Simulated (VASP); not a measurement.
Runs of VASP 6.6.1 on HfO2. The structure is that of space group Fm-3m (No. 225), or close to it. The cells are those of the table. 

```csv
task,cell,gap on the mesh (eV),pressure (GPa)
single point,"a = 3.525 Å, angles 60.0°, 3 atoms",3.80,5.8
single point,"a = 3.489 Å, angles 60.0°, 3 atoms",3.88,(c)
relaxation of cell and atoms,"relaxed to 20 GPa from a = 3.617 Å, angles 60.0°, 3 atoms",(b),20.0
single point,"a = 3.567 Å, angles 60.0°, 3 atoms",3.71,(a)
relaxation of cell and atoms,"relaxed to 10 GPa from a = 3.617 Å, angles 60.0°, 3 atoms",3.84,9.7
```

Alike in all rows: level PBEsol; potentials or basis VASP PAW PBE potentials, release 64 (Hf_pv, O); no spin polarisation; k mesh 6 × 6 × 6; cutoff (eV) 600; smearing methfessel-paxton 0.1 eV.

Estimate the missing entries.

(a) -3.9; (b) 3.92; (c) 15.5.

Caveats: the PAW data sets were made with another functional, which shifts forces and pressure a little; spin-orbit coupling is left out, which moves the levels of the heavy elements; the cell stands under pressure (at least some runs); the cell is relaxed towards a set pressure, so the run minimises the enthalpy, not the energy (at least some runs); the cell stands under tension (at least some runs).

A k mesh can miss the band edges, and the runs leave out spin-orbit coupling on Hf.

Wall time of the runs with 3 atoms in the input: PBEsol single point (3 runs), 9.5 to 10 s each; PBEsol cell relaxation (2 runs), 43 to 51 s each. They ran on one MPI rank of Intel Xeon Platinum 8488C (Sapphire Rapids). Launch command: `mpirun -np 1 vasp_std > vasp.out`. Each time covers all that its run computed. The hosts were shared with other jobs, which can slow a run.
